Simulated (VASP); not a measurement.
## Si3Se2: relaxation of cell and atoms with PBE

Si3Se2:

```
Si Se
1.0
     3.61969    0.00000    0.00000
     0.00000    3.61969    0.00000
     0.00000    0.00000    6.70753
Si Se
3 2
Direct
  0.00000 0.00000 0.00000
  0.50000 0.00000 0.63162
  0.00000 0.50000 0.36838
  0.50000 0.00000 0.25601
  0.00000 0.50000 0.74399
```

The cell was built from a structure type or drawn by symmetry, and may not be a known phase.

```yaml
Program: VASP 6.6.1
Task: relaxation of cell and atoms
Functional: PBE
Potentials_or_basis: VASP PAW PBE potentials, release 64 (Si, Se)
Cutoff: 500 eV
k_mesh: 5 × 5 × 3
Occupations: gaussian, width 0.2 eV
Spin: no spin polarisation
Dipole_correction: no
Further_INCAR_settings: ALGO = Normal; EDIFF = 1e-07; IBRION = 2; EDIFFG = -0.08; NSW = 36; ISIF = 3
```

```json
{
 "Relaxed volume": "21.54 Å³/atom",
 "Relaxed cell": "a = 3.626 Å, b = 3.626 Å, c = 8.194 Å, α = 90.00°, β = 90.00°, γ = 90.00°",
 "Space group after relaxing (to 0.1 Å)": "P-4m2 (No. 115)",
 "Energy gained by relaxing": "187.8 meV/atom",
 "Ionic steps": "14",
 "Pressure after relaxing": "0.0 GPa",
 "Largest force after relaxing": "0.070 eV/Å",
 "Band gap on the k mesh": "zero (bands 12 and 13 overlap by 1.70 eV)"
}
```

Forces on the atoms (eV/Å):
```
Si   0.000  0.000  0.000
Si   0.000  0.000  0.000
Si   0.000  0.000  0.000
Se   0.000  0.000 -0.070
Se   0.000  0.000  0.070
```

Stress tensor (GPa, compression positive):
```
 0.21  0.00  0.00
 0.00  0.21  0.00
 0.00  0.00 -0.47
```

Step by step:
| step | energy change (eV) | largest force (eV/Å) | pressure (GPa) | volume (Å³) |
| --- | --- | --- | --- | --- |
| 1 | 0.0000 | 0.5239 | 13.78 | 87.88 |
| 2 | -0.7403 | 0.2862 | -1.26 | 108.51 |
| 3 | -0.7462 | 0.2971 | -0.29 | 106.49 |
| 4 | -0.7461 | 0.2948 | -0.48 | 106.88 |
| 5 | -0.7727 | 0.3005 | -0.47 | 106.53 |
| 6 | -0.8361 | 0.2923 | -0.09 | 105.37 |
| 7 | -0.8584 | 0.3728 | 2.04 | 102.60 |
| 8 | -0.8720 | 0.2523 | 0.89 | 103.90 |
| 9 | -0.8982 | 0.2358 | -0.21 | 106.26 |
| 10 | -0.9048 | 0.2175 | -0.92 | 108.05 |
| 11 | -0.9237 | 0.1812 | -0.43 | 107.59 |
| 12 | -0.9319 | 0.1318 | 0.18 | 107.10 |
| 13 | -0.9321 | 0.1241 | 0.28 | 107.03 |
| 14 | -0.9391 | 0.0701 | -0.02 | 107.72 |

Final structure:
```
CELL_PARAMETERS angstrom
3.62588 0.00000 0.00000
0.00000 3.62588 0.00000
0.00000 0.00000 8.19366
ATOMIC_POSITIONS crystal
Si 0.00000 0.00000 0.00000
Si 0.50000 0.00000 0.66852
Si 0.00000 0.50000 0.33148
Se 0.50000 0.00000 0.24381
Se 0.00000 0.50000 0.75619
```

Levels at points of the mesh, in eV from the Fermi level:
```
           k point  band 9  band 10  band 11  band 12  band 13  band 14
(0.00, 0.00, 0.00)   -3.35    -3.35    -1.34     1.18     1.31     1.81
```

Run time: 4.9 min on 1 thread of Intel Xeon 8259CL, with other jobs on the host, peak memory 0.2 GiB.

Caveat: the volume moved by over 15 % at a fixed basis, so the end points are rough; the relaxation stopped at a loose force limit of 0.08 eV/Å, so its end isn't a converged minimum.
